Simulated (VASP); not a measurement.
# ZnSi11N15 (a cell with a defect) in VASP: a series of runs, part 2 of 2

VASP 6.6.1.

### 4 Single point, PBE

INCAR reads:

```
PREC = Accurate ; ENCUT = 520
EDIFF = 1E-6 ; ISMEAR = -1
SIGMA = 0.01 ; LREAL = False
LASPH = True ; NELM = 120
ALGO = Normal ; ISIF = 2
LWAVE = False ; LCHARG = True
GGA = PE ; LELF = True
LVHAR = True ; NELECT = 130.0
NBANDS = 84 ; GGA_COMPAT = False
```

KPOINTS reads:

```
Automatic mesh
0
Gamma
  1 1 1
```

POSCAR reads:

```
ZnSi11N15
1.0
    7.6633883300      0.0000000000      0.0000000000
   -3.8316941700      6.6366889800      0.0000000000
    0.0000000000      0.0000000000      5.8522780000
Si N Zn
11 15 1
Direct
    0.2453700331      0.8328579231      0.3806837269
    0.3999626461      0.2409041624      0.1332424741
    0.8320281725      0.6154303769      0.1282288709
    0.1735419244      0.4041867877      0.3800854983
    0.5837472026      0.7534824993      0.3596117614
    0.7791576501      0.2015734057      0.1304529621
    0.2351304150      0.8310615454      0.8871239541
    0.8418974358      0.6214934906      0.6267653382
    0.1799267491      0.4098055534      0.8799382053
    0.6042586496      0.7976233354      0.8632641853
    0.7715874616      0.2379486224      0.6800365601
    0.3299833962      0.6621235398      0.3734995159
    0.6723341884      0.3535610915      0.1468187260
    0.9789352446      0.6911895395      0.3783055077
    0.3123663105      0.9799642592      0.1286458025
    0.6767579835      0.7172893011      0.1098792641
    0.3202912424      0.2963003097      0.3770024254
    0.0367003755      0.3495545756      0.1306880842
    0.6688135344      0.0126528455      0.3344058502
    0.3387908698      0.6805916344      0.8631047602
    0.9752751354      0.6900122959      0.8788258179
    0.5844893592      1.0412618432      0.5240521725
    0.6792222025      0.7202186232      0.6179913189
    0.3299077801      0.3069066527      0.8897157654
    0.0269182312      0.3436855346      0.6300401314
    0.7117133749      0.0598568053      0.8925273201
    0.4867473961      0.3221270435      0.6316680445
```

Potentials or basis: VASP PAW PBE potentials, release 64 (Si, N, Zn).

Launch:

```
$ cat potpaw_PBE.64/Si/POTCAR potpaw_PBE.64/N/POTCAR potpaw_PBE.64/Zn/POTCAR > POTCAR
$ mpirun -np 1 vasp_gam > vasp.out
```

OUTCAR:

```text
PREC = Accurate
   ENCUT = 520
   EDIFF = 1E-6
   ISMEAR = -1
   LREAL = False
   LASPH = True
   NELM = 120
   ISIF = 2
   GGA = PE
   NELECT = 130.0

 ion  position               nearest neighbor table
   1  0.245  0.833  0.381-  12 1.73  14 1.77  15 1.77  22 2.42   7 2.89   5 2.95   7 2.96   8 3.04
                             4 3.05   2 3.09   3 3.12
   2  0.400  0.241  0.133-  24 1.69  17 1.69  15 1.76  13 1.82   4 2.97   9 2.98  27 2.99  27 3.01
                             6 3.07   7 3.09   1 3.09   3 3.11
   3  0.832  0.615  0.128-  16 1.72  21 1.74  13 1.76  14 1.76   8 2.92   5 2.93   8 2.94   6 2.99
                             7 3.03   2 3.11   1 3.12  10 3.14
   4  0.174  0.404  0.380-  17 1.70  18 1.72  12 1.73  25 1.76   9 2.93   9 2.93   5 2.94   2 2.97
                             6 3.00   1 3.05
   5  0.584  0.753  0.360-  12 1.71  16 1.71  23 1.75  19 1.76  22 2.40  10 2.92   3 2.93   4 2.94
                             1 2.95  10 2.96   8 3.06
   6  0.779  0.202  0.130-  26 1.68  18 1.72  13 1.73  19 1.74  11 2.65   3 2.99   4 3.00   9 3.04
                             2 3.07  10 3.11
   7  0.235  0.831  0.887-  20 1.70  15 1.72  21 1.73   1 2.89   1 2.96  10 2.97   8 3.02   3 3.03
                             9 3.04   2 3.09
   8  0.842  0.621  0.627-  14 1.72  21 1.72  23 1.75  27 2.54  11 2.73   3 2.92   3 2.94   7 3.02
                             1 3.04   5 3.06  10 3.08
   9  0.180  0.410  0.880-  24 1.69  18 1.75  25 1.78  20 1.81   4 2.93   4 2.93  11 2.96   2 2.98
[... 5 lines left out ...]
  12  0.330  0.662  0.373-   5 1.71   4 1.73   1 1.73
  13  0.672  0.354  0.147-   6 1.73   3 1.76   2 1.82
  14  0.979  0.691  0.378-   8 1.72   3 1.76   1 1.77
  15  0.312  0.980  0.129-   7 1.72   2 1.76   1 1.77
  16  0.677  0.717  0.110-   5 1.71   3 1.72  10 1.76
  17  0.320  0.296  0.377-   2 1.69   4 1.70  27 1.91
  18  0.037  0.350  0.131-   6 1.72   4 1.72   9 1.75
  19  0.669  0.013  0.334-  22 1.36   6 1.74   5 1.76
  20  0.339  0.681  0.863-   7 1.70  10 1.77   9 1.81
  21  0.975  0.690  0.879-   8 1.72   7 1.73   3 1.74
  22  0.584  0.041  0.524-  19 1.36  11 1.73   5 2.40   1 2.42
  23  0.679  0.720  0.618-   8 1.75   5 1.75  10 1.76
  24  0.330  0.307  0.890-   2 1.69   9 1.69  27 1.90
  25  0.027  0.344  0.630-  11 1.73   4 1.76   9 1.78
[... 193 lines left out ...]
   IVDW    =     0    specifies the selected vdW correction
   LEPSILON=     F    determine dielectric tensor
   LRPA    =     F    only Hartree local field effects (RPA)
 non-spin polarized calculation
  energy-cutoff  :      520.00
  volume of cell :      297.64
 maximum number of plane-waves:      3980
 NGX is ok and might be reduce to    60
   NGX = 29   NGY = 29   NGZ = 21

 number of electron     130.0000001 magnetization

 Free energy of the ion-electron system (eV)
  ---------------------------------------------------
  ext. energy  EPLUGINS =         0.00000000
  ---------------------------------------------------
  free energy    TOTEN  =      -207.82981528 eV

  energy without entropy =     -207.82981528  energy(sigma->0) =     -207.82981528

 E-fermi :   6.2606     XC(G=0): -10.5768

 val. band max:        6.0348341925   @ k =   0.0000   0.0000   0.0000
 cond. band min:       6.4843705331   @ k =   0.0000   0.0000   0.0000
 fundamental gap:      0.4495363406
 Fermi energy:         6.2605762288

 k-point     1 :       0.0000    0.0000    0.0000
  band No.  band energies     occupation
      1     -14.2532      2.00000
      2     -11.6335      2.00000
      3     -10.6108      2.00000
      4     -10.2057      2.00000
      5     -10.0098      2.00000
      6      -9.7287      2.00000
[... 69 lines left out ...]
     76      11.5967      0.00000
     77      11.8254      0.00000
 [bands above 77 left out]

------------------------ aborting loop because EDIFF is reached ----------------------------------------

  FORCE on cell =-STRESS in cart. coord.  units (eV):
  Direction    XX          YY          ZZ          XY          YZ          ZX
  --------------------------------------------------------------------------------------
  -------------------------------------------------------------------------------------
  Total      -11.6300266     -9.9228966     19.8007308     -0.5285054      6.0659965     -2.2295646
  in kB      -62.6028410    -53.4135940    106.5846236     -2.8448723     32.6524286    -12.0014409
  external PRESSURE =      -3.1439371 kB  Pullay stress =       0.0000000 kB

 VOLUME and BASIS-vectors are now :
 -----------------------------------------------------------------------------
  energy-cutoff  :      520.00
  volume of cell :      297.64
      direct lattice vectors                 reciprocal lattice vectors
     7.663388330  0.000000000  0.000000000     0.130490582  0.075338772  0.000000000
    -3.831694170  6.636688980  0.000000000     0.000000000  0.150677545  0.000000000
     0.000000000  0.000000000  5.852278000     0.000000000  0.000000000  0.170873632

 POSITION                                       TOTAL-FORCE (eV/Angst)
 -----------------------------------------------------------------------------------
     -1.31089      5.52742      2.22787         0.070242      0.056057     -0.029644
      2.14200      1.59881      0.77977         0.066043     -0.020894     -0.004199
      4.01801      4.08442      0.75043        -0.000361      0.006047      0.045387
     -0.21880      2.68246      2.22437        -0.086940     -0.029167      0.097343
      1.58637      5.00063      2.10455        -0.087336      0.024607      0.154884
      5.19862      1.33778      0.76345         0.065443     -0.014490     -0.068711
[... 19 lines left out ...]
      5.22478      0.39725      5.22332        -0.047375      0.024260      0.118663
      2.49584      2.13786      3.69670        -0.023569     -0.020309     -0.063910
 -----------------------------------------------------------------------------------
    total drift:                                0.001348     -0.000730     -0.000444

  FREE ENERGIE OF THE ION-ELECTRON SYSTEM (eV)
  ---------------------------------------------------
  free  energy   TOTEN  =      -207.8298152775 eV

  energy  without entropy=     -207.8298152773  energy(sigma->0) =     -207.82981528
```

Run time: 78 s. Hardware: 1 thread of Intel Xeon 8481C, shared host; peak memory 0.38 GiB.

Results:

| Property | Result |
| --- | --- |
| Free energy | -207.8298 eV |
| Largest force | 1.760 eV/Å |

Forces on the atoms (eV/Å):
```
Si   0.070  0.056 -0.030
Si   0.066 -0.021 -0.004
Si   0.000  0.006  0.045
Si  -0.087 -0.029  0.097
Si  -0.087  0.025  0.155
Si   0.065 -0.014 -0.069
Si   0.117  0.071 -0.085
Si  -0.150 -0.216  0.072
Si   0.002  0.102 -0.067
Si  -0.021  0.016 -0.055
Si   0.035  0.457  0.078
N    0.078  0.217  0.111
N   -0.010 -0.046  0.014
N    0.117  0.092 -0.087
N   -0.012 -0.004  0.060
N   -0.033  0.001 -0.013
N    0.065  0.155  0.039
N    0.007  0.041  0.038
N   -0.749  0.346  0.673
N    0.045 -0.083  0.109
N   -0.055 -0.011  0.017
N    0.537 -1.213 -1.156
N   -0.023  0.081 -0.014
N    0.077 -0.074 -0.039
N    0.017  0.040  0.056
N   -0.047  0.024  0.119
Zn  -0.024 -0.020 -0.064
```

Caveat: the k points lie up to 1.07 Å⁻¹ apart, too coarse for converged energies, forces and pressures; the cell carries a net charge on a neutralising background, which shifts energy and pressure; the cell is charged against a uniform background, so pressure and absolute levels hang on convention.
